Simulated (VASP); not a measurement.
Runs of VASP 6.6.1 on Dy3Be2Se. The structure is that of space group P6/mmm (No. 191), or close to it. The cells are those of the table. The cell was generated, and may not be a known phase.

```tsv
task	cell	k mesh	gap on the mesh (eV)	pressure (GPa)	relaxed volume (Å³/atom)
relaxation of cell and atoms	relaxed from a = 4.502, b = 4.502, c = 7.917 Å, angles 90.0, 90.0, 120.0°, 6 atoms	6 × 6 × 2	none	-0.1	(a)
relaxation of cell and atoms	relaxed from a = 5.042, b = 5.042, c = 5.653 Å, angles 90.0, 90.0, 120.0°, 6 atoms	6 × 6 × 4	none	-0.1	21.03
single point	a = 5.053, b = 5.053, c = 5.658 Å, angles 90.0, 90.0, 120.0°, 6 atoms	12 × 12 × 8	none	0.4	-
single point	a = 4.502, b = 4.502, c = 7.917 Å, angles 90.0, 90.0, 120.0°, 6 atoms	6 × 6 × 2	none	14.4	-
single point	a = 5.055, b = 5.055, c = 5.655 Å, angles 90.0, 90.0, 120.0°, 6 atoms	6 × 6 × 4	none	0.4	-
```

Alike in all rows: level PBE; potentials or basis VASP PAW PBE potentials, release 64 (Dy_3, Be, Se), 4f in core; no spin polarisation; cutoff (eV) 600; smearing gaussian 0.1 eV.

Question: Estimate the missing entries.

Answer: (a) 20.92.

Caveats: some runs use coarse meshes; spin-orbit coupling is left out, which moves the levels of the heavy elements; the 4f electrons are frozen in the core, so they carry no moment and show no levels; the run has no spin polarisation; a cell axis changed by over 15 % at a fixed basis, so the end point is rough (at least some runs).

A k mesh can miss the band edges, and the runs leave out spin-orbit coupling on Dy, Se.

A gap of «none» marks levels without a gap at the run's occupations.

Wall-clock times with 6 atoms in the input: PBE single point (3 runs), 35 s to 4.2 min each; PBE cell relaxation (2 runs), 68 s to 6.2 min each. They ran on one MPI rank of Intel Xeon 6975P-C (Granite Rapids). Launch command: `mpirun -np 1 vasp_std > vasp.out`. The times give a sense of scale, and aren't a controlled comparison. The hosts were shared with other jobs.
